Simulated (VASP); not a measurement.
Here is a VASP 6.6.1 calculation.

Contents of INCAR:

```
SYSTEM = Pt12S
ALGO = Normal
DIPOL = 0.5 0.5 0.321
EDIFF = 1E-6
EDIFFG = -0.025
ENCUT = 520
GGA = PE
IBRION = 2
IDIPOL = 3
ISIF = 2
ISMEAR = 0
KPAR = 4
LASPH = .True.
LCHARG = .False.
LDIPOL = .True.
LREAL = .False.
LWAVE = .False.
NELM = 100
NSW = 36
PREC = Accurate
SIGMA = 0.1
```

The input KPOINTS:

```
k-points
0
Gamma
  5 5 1
  0 0 0
```

POSCAR

```
Pt12S
1.0
    5.6143281323      0.0000000000      0.0000000000
    0.0000000000      5.6143281323      0.0000000000
    0.0000000000      0.0000000000     19.3513792169
Pt S
12 1
Selective dynamics
Direct
    0.2500000000      0.2500000000      0.2067036130  F F F
    0.2500000000      0.7500000000      0.2067036130  F F F
    0.7500000000      0.2500000000      0.2067036130  F F F
    0.7500000000      0.7500000000      0.2067036130  F F F
    0.0000000000      0.0000000000      0.3062504943  F F F
    0.0000000000      0.5000000000      0.3062504943  F F F
    0.5000000000      0.0000000000      0.3062504943  F F F
    0.5000000000      0.5000000000      0.3062504943  F F F
    0.2500000000      0.2500000000      0.4057271127  F F F
    0.2500000000      0.7500000000      0.4057271127  F F F
    0.7500000000      0.2500000000      0.4057271127  F F F
    0.7500000000      0.7500000000      0.4057271127  F F F
    0.3333333333      0.5000000000      0.4927074542  F F T
```

Potentials or basis: VASP PAW PBE potentials, release 64 (Pt, S).

Launch:

```sh
$ cat potpaw_PBE.64/Pt/POTCAR potpaw_PBE.64/S/POTCAR > POTCAR
$ mpirun -np 4 vasp_std > vasp.out
```

**Question.** Predict the energy gained by relaxing.

**Answer.** 0.3 meV/atom.

**Question.** What does it give for the band gap on the k mesh?

**Answer.** Zero (bands 63 and 64 overlap by 0.35 eV).

Final structure:
```
CELL_PARAMETERS angstrom
5.61433 0.00000 0.00000
0.00000 5.61433 0.00000
0.00000 0.00000 19.35138
ATOMIC_POSITIONS crystal
Pt 0.25000 0.25000 0.20670
Pt 0.25000 0.75000 0.20670
Pt 0.75000 0.25000 0.20670
Pt 0.75000 0.75000 0.20670
Pt 0.00000 0.00000 0.30625
Pt 0.00000 0.50000 0.30625
Pt 0.50000 0.00000 0.30625
Pt 0.50000 0.50000 0.30625
Pt 0.25000 0.25000 0.40573
Pt 0.25000 0.75000 0.40573
Pt 0.75000 0.25000 0.40573
Pt 0.75000 0.75000 0.40573
S 0.33333 0.50000 0.49147
```

Caveat: spin-orbit coupling is left out, which moves the levels of the heavy elements.

The PBE relaxation behind this (13 atoms in its input) took 8 min on 4 MPI ranks of Intel Xeon 6975P-C (Granite Rapids). The host was shared with other jobs, which can slow a run.
